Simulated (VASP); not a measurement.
# Hf (P6_3/mmc) in VASP: single point with PBEsol

Aim: the single point of Hf with PBEsol.

Everything below comes from runs of VASP 6.6.1. Logs are shortened: lines on timing, memory, paths and dates and some standing lists are left out, and cuts for length are marked.

### 1 The cell of the first run

The structure is hexagonal, space group P6_3/mmc (No. 194). Conventional cell: a = 3.197 Å, b = 3.197 Å, c = 5.058 Å, α = 90.00°, β = 90.00°, γ = 120.00°. Within 4.1 Å of Hf (site symmetry -6m2) lie 12 Hf at 3.13 to 3.20 Å.

### 2 Single point, PBEsol

INCAR reads:

```
PREC     = Accurate       # precision mode
ENCUT    = 520            # plane-wave cutoff, eV
EDIFF    = 1E-6           # SCF threshold, eV
ISMEAR   = 0              # smearing method
SIGMA    = 0.15           # smearing width, eV
LREAL    = False          # projectors in reciprocal space
LASPH    = True           # aspherical terms in the spheres
NELM     = 100            # most SCF steps
ALGO     = Fast           # electronic algorithm
ISIF     = 2              # what is computed and relaxed
LWAVE    = False          # write WAVECAR
LCHARG   = False          # write CHGCAR
GGA      = PS             # functional
NBANDS   = 17             # bands
```

KPOINTS reads:

```
regular mesh
0
Gamma
  21 21 10
```

POSCAR reads:

```
Hf
1.0
    3.1966985242      0.0000000000      0.0000000000
   -1.5983492621      2.7684221302      0.0000000000
    0.0000000000      0.0000000000      5.0578000000
Hf
2
Direct
    0.3333333333      0.6666666667      0.2500000000
    0.6666666667      0.3333333333      0.7500000000
```

Potentials or basis: VASP PAW PBE potentials, release 64 (Hf_pv).

Launch:

```bash
$ cat potpaw_PBE.64/Hf_pv/POTCAR > POTCAR
$ mpirun -np 1 vasp_std > vasp.out
```

OUTCAR:

```text
PREC = Accurate
   ENCUT = 520
   EDIFF = 1E-6
   ISMEAR = 0
   LREAL = False
   LASPH = True
   NELM = 100
   ISIF = 2
   GGA = PS

 ion  position               nearest neighbor table
   1  0.333  0.667  0.250-   2 3.13   2 3.13   2 3.13   2 3.13   2 3.13   2 3.13
   2  0.667  0.333  0.750-   1 3.13   1 3.13   1 3.13   1 3.13   1 3.13   1 3.13

  LATTYP: Found a hexagonal cell.
 ALAT       =     3.1966985242
 C/A-ratio  =     1.5821948681

  Lattice vectors:

 A1 = (   3.1966985242,   0.0000000000,   0.0000000000)
 A2 = (  -1.5983492621,   2.7684221302,   0.0000000000)
 A3 = (   0.0000000000,   0.0000000000,   5.0578000000)

Analysis of symmetry for initial positions (statically):
=====================================================================
 Subroutine PRICEL returns:
 Original cell was already a primitive cell.

 Routine SETGRP: Setting up the symmetry group for a
 hexagonal supercell.

 Subroutine GETGRP returns: Found 24 space group operations
 (whereof 12 operations were pure point group operations)
 out of a pool of 24 trial point group operations.

The static configuration has the point symmetry D_3d.
 The point group associated with its full space group is D_6h.

Analysis of symmetry for dynamics (positions and initial velocities):
=====================================================================
 Subroutine PRICEL returns:
 Original cell was already a primitive cell.

 Routine SETGRP: Setting up the symmetry group for a
 hexagonal supercell.

 Subroutine GETGRP returns: Found 24 space group operations
 (whereof 12 operations were pure point group operations)
 out of a pool of 24 trial point group operations.

The dynamic configuration has the point symmetry D_3d.
 The point group associated with its full space group is D_6h.

 Subroutine INISYM returns: Found 24 space group operations
 (whereof 12 operations are pure point group operations),
 and found     1 'primitive' translations

----------------------------------------------------------------------------------------

                                     Primitive cell

  volume of cell :      44.7606

  direct lattice vectors                    reciprocal lattice vectors
     3.196698524  0.000000000  0.000000000     0.312822743  0.180608295  0.000000000
    -1.598349262  2.768422130  0.000000000     0.000000000  0.361216589  0.000000000
     0.000000000  0.000000000  5.057800000     0.000000000  0.000000000  0.197714421

[... 82 lines left out ...]
   NELM   =    100;   NELMIN=  2; NELMDL= -5     # of ELM steps
   EDIFF  = 0.1E-05   stopping-criterion for ELM
   LREAL  =      F    real-space projection
   EDIFFG = 0.1E-04   stopping-criterion for IOM
   NSW    =      0    number of steps for IOM
   IBRION =     -1    ionic relax: 0-MD 1-quasi-New 2-CG
   NFREE  =      0    steps in history (QN), initial steepest desc. (CG)
   ISIF   =      2    stress and relaxation
   ISYM   =      2    0-nonsym 1-usesym 2-fastsym
   POTIM  = 0.5000    time-step for ionic-motion
   TEBEG  =    0.0;   TEEND  =   0.0 temperature during run
   PSTRESS=    0.0 pullay stress
   NELECT =      20.0000    total number of electrons
   NUPDOWN=      -1.0000    fix difference up-down
   EMIN   =  10.00;   EMAX   =-10.00  energy-range for DOS
   EFERMI =   0.00;   METHOD = LEGACY
   ISMEAR =     0;   SIGMA  =   0.15  broadening in eV -4-tet -1-fermi 0-gaus
   EFERMI_NEDOS =   21; number of points for ismear=-14 and -15
   IALGO  =     68    algorithm
   IMIX   =      4    mixing-type and parameters
     AMIX     =   0.40;   BMIX     =  1.00
     AMIX_MAG =   1.60;   BMIX_MAG =  1.00
  volume/ion in A,a.u.               =      22.38       151.03
  Fermi-wavevector in a.u.,A,eV,Ry     =   1.251564  2.365112 21.312324  1.566412
  Thomas-Fermi vector in A             =   2.385505
   LORBIT       =      0    0 simple, 1 ext, 2 COOP (PROOUT), +10 PAW based schemes
   GGA     = PS    functional components
   LHFCALC =     F    Hartree Fock is set to
   AEXX    =    0.0000 exact exchange contribution
   IVDW    =     0    specifies the selected vdW correction
   LEPSILON=     F    determine dielectric tensor
   LRPA    =     F    only Hartree local field effects (RPA)
 non-spin polarized calculation
 RMM-DIIS sequential band-by-band and
 Gauss-broadening in eV      SIGMA  =   0.15
  energy-cutoff  :      520.00
  volume of cell :       44.76
 maximum number of plane-waves:      1236
 NGX is ok and might be reduce to    24

 number of electron      20.0000004 magnetization

 Free energy of the ion-electron system (eV)
  ---------------------------------------------------
  ext. energy  EPLUGINS =         0.00000000
  ---------------------------------------------------
  free energy    TOTEN  =       -20.99272926 eV

  energy without entropy =      -20.97547046  energy(sigma->0) =      -20.98409986

 E-fermi :   4.7586     XC(G=0): -11.3894

 val. band max:        4.7564650006   @ k =   0.0000   0.0000   0.3000
 cond. band min:       4.7653781825   @ k =   0.3333   0.2381   0.4000
 fundamental gap:      0.0089131819
 Fermi energy:         4.7586068358

 k-point     1 :       0.0000    0.0000    0.0000
  band No.  band energies     occupation
      1     -26.2749      2.00000
      2     -25.5274      2.00000
      3     -25.5274      2.00000
      4     -25.4028      2.00000
      5     -25.3987      2.00000
      6     -25.3987      2.00000
[... 457 lines left out ...]
      4     -25.5965      2.00000
      5     -25.4792      2.00000
      6     -25.4610      2.00000
[... 9 lines left out ...]
     16       8.5770      0.00000
     17      10.7365      0.00000

 [... further k-points ...]

------------------------ aborting loop because EDIFF is reached ----------------------------------------

  FORCE on cell =-STRESS in cart. coord.  units (eV):
  Direction    XX          YY          ZZ          XY          YZ          ZX
  --------------------------------------------------------------------------------------
  -------------------------------------------------------------------------------------
  Total       -1.1188727     -1.1188727     -1.1838980      0.0000000     -0.0000000     -0.0000000
  in kB      -40.0493637    -40.0493637    -42.3769039      0.0000000     -0.0000000     -0.0000000
  external PRESSURE =     -40.8252104 kB  Pullay stress =       0.0000000 kB

 VOLUME and BASIS-vectors are now :
 -----------------------------------------------------------------------------
  energy-cutoff  :      520.00
  volume of cell :       44.76
      direct lattice vectors                 reciprocal lattice vectors
     3.196698524  0.000000000  0.000000000     0.312822743  0.180608295  0.000000000
    -1.598349262  2.768422130  0.000000000     0.000000000  0.361216589  0.000000000
     0.000000000  0.000000000  5.057800000     0.000000000  0.000000000  0.197714421

 POSITION                                       TOTAL-FORCE (eV/Angst)
 -----------------------------------------------------------------------------------
     -0.00000      1.84561      1.26445        -0.000000      0.000000      0.000000
      1.59835      0.92281      3.79335         0.000000     -0.000000      0.000000
 -----------------------------------------------------------------------------------
    total drift:                               -0.000000      0.000000     -0.000000

  FREE ENERGIE OF THE ION-ELECTRON SYSTEM (eV)
  ---------------------------------------------------
  free  energy   TOTEN  =       -20.9927292569 eV

  energy  without entropy=      -20.9754704595  energy(sigma->0) =      -20.98409986
```

OSZICAR:

```text
N       E                     dE             d eps       ncg     rms          rms(c)
DAV:   1     0.494917791760E+02    0.49492E+02   -0.11391E+04  9840   0.112E+03
DAV:   2    -0.199189815505E+02   -0.69411E+02   -0.67670E+02 12703   0.249E+02
DAV:   3    -0.217768840467E+02   -0.18579E+01   -0.18445E+01 12489   0.272E+01
DAV:   4    -0.217917854571E+02   -0.14901E-01   -0.14894E-01 12492   0.294E+00
DAV:   5    -0.217919395501E+02   -0.15409E-03   -0.15407E-03 12516   0.261E-01    0.654E+01
RMM:   6    -0.212023520016E+02    0.58959E+00   -0.47463E-01  9830   0.403E+00    0.390E+01
RMM:   7    -0.210016338101E+02    0.20072E+00   -0.10905E+00 11385   0.608E+00    0.199E+00
RMM:   8    -0.209913616120E+02    0.10272E-01   -0.94061E-02 10731   0.210E+00    0.249E-01
RMM:   9    -0.209926212071E+02   -0.12596E-02   -0.14532E-02 13936   0.742E-01    0.497E-01
RMM:  10    -0.209929257856E+02   -0.30458E-03   -0.21176E-03 13692   0.290E-01    0.116E+00
RMM:  11    -0.209927904564E+02    0.13533E-03   -0.20389E-04 12438   0.104E-01    0.533E-01
RMM:  12    -0.209927296901E+02    0.60766E-04   -0.11922E-04 11550   0.661E-02    0.937E-02
RMM:  13    -0.209927295856E+02    0.10446E-06   -0.14303E-05 13657   0.251E-02    0.659E-02
RMM:  14    -0.209927292569E+02    0.32875E-06   -0.73524E-06 11301   0.178E-02
   1 F= -.20992729E+02 E0= -.20984100E+02  d E =-.172588E-01
```

stdout:

```text
POSCAR found type information on POSCAR Hf
 POSCAR found :  1 types and       2 ions
 scaLAPACK will be used
 -----------------------------------------------------------------------------
|                                                                             |
|                                                                             |
|     You enforced a specific xc type in the INCAR file but a different       |
|     I HOPE YOU KNOW WHAT YOU ARE DOING!                                     |
|                                                                             |
 -----------------------------------------------------------------------------

 LDA part: xc-table for (Slater+PW92), standard interpolation
 POSCAR, INCAR and KPOINTS ok, starting setup
 FFT: planning ... GRIDC
 FFT: planning ... GRID_SOFT
 FFT: planning ... GRID
 WAVECAR not read
 entering main loop
```

Wall time 5.4 min (1 thread of AMD EPYC 7R43 (Zen 3), shared host); peak memory 0.26 GiB.

What came out:

```
Free energy            : -20.9927 eV
Pressure               : -4.1 GPa
Band gap on the k mesh : zero (bands 10 and 11 overlap by 1.59 eV)
```

Caveat: the cell stands under tension; the PAW data sets were made with another functional, which shifts forces and pressure a little; spin-orbit coupling is left out, which moves the levels of the heavy elements.
